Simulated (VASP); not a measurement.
# Mn3Si (Fm-3m) in VASP: notebook, part 2 of 2

VASP 6.6.1. The steps go on from the part before.

**3. Single point, LDA (8.66 Å³/atom)**

This run uses another cell than the first one, of 8.66 Å³/atom.

File INCAR:

```
SYSTEM = Mn3Si
PREC = Accurate
ENCUT = 520
EDIFF = 1E-6
ISMEAR = -1
SIGMA = 0.05
LREAL = .FALSE.
LASPH = .TRUE.
NELM = 80
ALGO = Normal
ISIF = 2
LWAVE = .FALSE.
LCHARG = .FALSE.
GGA = CA
NBANDS = 30
```

File KPOINTS:

```
regular mesh
0
G
  10 10 10
  0 0 0
```

File POSCAR:

```
Mn3Si
1.0
    0.0000000000      2.5877864294      2.5877864294
    2.5877864294      0.0000000000      2.5877864294
    2.5877864294      2.5877864294      0.0000000000
Mn Si
3 1
Direct
    0.5000000000      0.5000000000      0.5000000000
    0.2500000000      0.2500000000      0.2500000000
    0.7500000000      0.7500000000      0.7500000000
    0.0000000000      0.0000000000      0.0000000000
```

Potentials or basis: VASP PAW LDA potentials, release 64 (Mn_pv, Si).

On the command line:

```bash
$ cat potpaw_LDA.64/Mn_pv/POTCAR potpaw_LDA.64/Si/POTCAR > POTCAR
$ mpirun -np 1 vasp_std > vasp.out
```

OUTCAR:

```text
SYSTEM = Mn3Si
   PREC = Accurate
   ENCUT = 520
   EDIFF = 1E-6
   ISMEAR = -1
   LREAL = .FALSE.
   LASPH = .TRUE.
   NELM = 80
   ISIF = 2
   GGA = CA

 ion  position               nearest neighbor table
   1  0.500  0.500  0.500-   2 2.24   3 2.24   2 2.24   2 2.24   2 2.24   3 2.24   3 2.24   3 2.24
                             4 2.59   4 2.59   4 2.59   4 2.59   4 2.59   4 2.59
   2  0.250  0.250  0.250-   1 2.24   4 2.24   4 2.24   4 2.24   4 2.24   1 2.24   1 2.24   1 2.24
                             3 2.59   3 2.59   3 2.59   3 2.59   3 2.59   3 2.59
   3  0.750  0.750  0.750-   1 2.24   4 2.24   1 2.24   1 2.24   1 2.24   4 2.24   4 2.24   4 2.24
                             2 2.59   2 2.59   2 2.59   2 2.59   2 2.59   2 2.59
   4  0.000  0.000  0.000-   2 2.24   3 2.24   3 2.24   3 2.24   3 2.24   2 2.24   2 2.24   2 2.24
                             1 2.59   1 2.59   1 2.59   1 2.59   1 2.59   1 2.59

  LATTYP: Found a face centered cubic cell.
 ALAT       =     5.1755728588

  Lattice vectors:

 A1 = (   0.0000000000,   2.5877864294,   2.5877864294)
 A2 = (   2.5877864294,   0.0000000000,   2.5877864294)
 A3 = (   2.5877864294,   2.5877864294,   0.0000000000)

Analysis of symmetry for initial positions (statically):
=====================================================================
 Subroutine PRICEL returns:
[... 172 lines left out ...]
  energy without entropy =      -36.34991429  energy(sigma->0) =      -36.36756147

 E-fermi :  14.8202     XC(G=0): -15.1528

 val. band max:       14.8200331200   @ k =   0.5000   0.4000   0.1000
 cond. band min:      14.8234081157   @ k =  -0.3000   0.2000   0.0000
 fundamental gap:      0.0033749957
 Fermi energy:        14.8202115780

 k-point     1 :       0.0000    0.0000    0.0000
  band No.  band energies     occupation
      1     -33.6251      2.00000
      2     -33.6251      2.00000
      3     -33.6251      2.00000
      4     -32.8190      2.00000
      5     -32.8190      2.00000
      6     -32.8190      2.00000
[... 781 lines left out ...]
     29      22.4018      0.00000
     30      23.1400      0.00000

 [... further k-points ...]
[... 5 lines left out ...]
  --------------------------------------------------------------------------------------
  -------------------------------------------------------------------------------------
  Total       15.6956393     15.6956393     15.6956393     -0.0000000      0.0000000      0.0000000
  in kB      725.5616232    725.5616232    725.5616232     -0.0000000      0.0000000      0.0000000
  external PRESSURE =     725.5616232 kB  Pullay stress =       0.0000000 kB

 VOLUME and BASIS-vectors are now :
 -----------------------------------------------------------------------------
  energy-cutoff  :      520.00
  volume of cell :       34.66
      direct lattice vectors                 reciprocal lattice vectors
     0.000000000  2.587786429  2.587786429    -0.193215327  0.193215327  0.193215327
     2.587786429  0.000000000  2.587786429     0.193215327 -0.193215327  0.193215327
     2.587786429  2.587786429  0.000000000     0.193215327  0.193215327 -0.193215327

 POSITION                                       TOTAL-FORCE (eV/Angst)
 -----------------------------------------------------------------------------------
      2.58779      2.58779      2.58779        -0.000000      0.000000     -0.000000
      1.29389      1.29389      1.29389        -0.000000     -0.000000     -0.000000
      3.88168      3.88168      3.88168         0.000000      0.000000      0.000000
      0.00000      0.00000      0.00000        -0.000000      0.000000     -0.000000
 -----------------------------------------------------------------------------------
    total drift:                                0.000000      0.000000      0.000000

  FREE ENERGIE OF THE ION-ELECTRON SYSTEM (eV)
  ---------------------------------------------------
  free  energy   TOTEN  =       -36.3852086593 eV

  energy  without entropy=      -36.3499142904  energy(sigma->0) =      -36.36756147
```

Wall time 43 s (1 thread of Intel Xeon Platinum 8488C (Sapphire Rapids), shared host); peak memory 0.16 GiB.

What came out:

```yaml
Free_energy: -36.3852 eV
Pressure: 72.6 GPa
Band_gap_on_the_k_mesh: zero (an odd number of electrons rules out a gap without spin polarisation)
```

Levels at points of the mesh, in eV from the Fermi level:
| k point | band 17 | band 18 | band 19 | band 20 | band 21 | band 22 | band 23 | band 24 | band 25 | band 26 |
| --- | --- | --- | --- | --- | --- | --- | --- | --- | --- | --- |
| (0.00, 0.00, 0.00) | -2.97 | -2.97 | 0.43 | 0.43 | 0.43 | 0.62 | 0.62 | 1.48 | 1.48 | 6.36 |
| (0.50, 0.00, 0.00) | -2.55 | -2.55 | -1.41 | -1.41 | -1.13 | 0.51 | 0.51 | 0.78 | 0.78 | 1.30 |
| (0.50, 0.50, 0.00) | -3.13 | -3.03 | -2.05 | -0.54 | -0.54 | 0.21 | 0.42 | 0.48 | 1.15 | 1.15 |

Caveat: the cell stands under pressure; the run has no spin polarisation.

**4. Single point, LDA (9.37 Å³/atom)**

This run uses another cell than the first one, of 9.37 Å³/atom.

File INCAR:

```
  PREC = Accurate
  ENCUT = 520
  EDIFF = 1E-7
  ISMEAR = -1
  SIGMA = 0.05
  LREAL = F
  LASPH = T
  NELM = 100
  ALGO = Normal
  ISIF = 2
  LWAVE = F
  LCHARG = F
  NBANDS = 30
```

File KPOINTS:

```
Automatic mesh
0
Gamma
  10 10 10
```

File POSCAR:

```
Mn3Si
1.0
    0.0000000000      2.6559171306      2.6559171306
    2.6559171306      0.0000000000      2.6559171306
    2.6559171306      2.6559171306      0.0000000000
Mn Si
3 1
Direct
    0.5000000000      0.5000000000      0.5000000000
    0.2500000000      0.2500000000      0.2500000000
    0.7500000000      0.7500000000      0.7500000000
    0.0000000000      0.0000000000      0.0000000000
```

On the command line:

```bash
$ cat potpaw_LDA.64/Mn_pv/POTCAR potpaw_LDA.64/Si/POTCAR > POTCAR
$ mpirun -np 1 vasp_std > vasp.out
```

Wall time 44 s (1 thread of Intel Xeon Platinum 8488C (Sapphire Rapids), shared host); peak memory 0.16 GiB.

Results (log left out):

```yaml
Free_energy: -37.2847 eV
Pressure: 32.4 GPa
Band_gap_on_the_k_mesh: zero (an odd number of electrons rules out a gap without spin polarisation)
```

Levels at points of the mesh, in eV from the Fermi level:
```tsv
k point	band 19	band 20	band 21	band 22	band 23	band 24
(0.00, 0.00, 0.00)	0.40	0.40	0.40	0.57	0.57	1.31
(0.50, 0.00, 0.00)	-1.24	-1.24	-1.05	0.45	0.45	0.70
(0.50, 0.50, 0.00)	-1.78	-0.55	-0.55	0.14	0.38	0.44
```

Caveat: the cell stands under pressure; the run has no spin polarisation.

**5. Summary**

```tsv
cell	gap on the mesh (eV)	pressure (GPa)
a = 3.523 Å, angles 60.0°, 4 atoms	none	157.4
a = 3.660 Å, angles 60.0°, 4 atoms	none	72.6
a = 3.756 Å, angles 60.0°, 4 atoms	none	32.4
```

Alike in all rows: task single point; level LDA; potentials or basis VASP PAW LDA potentials, release 64 (Mn_pv, Si); no spin polarisation; k mesh 10 × 10 × 10; cutoff (eV) 520; smearing fermi-dirac 0.05 eV.

Caveats: the cell stands under pressure; the run has no spin polarisation.

Absolute energies hang on the potentials; compare differences alone.
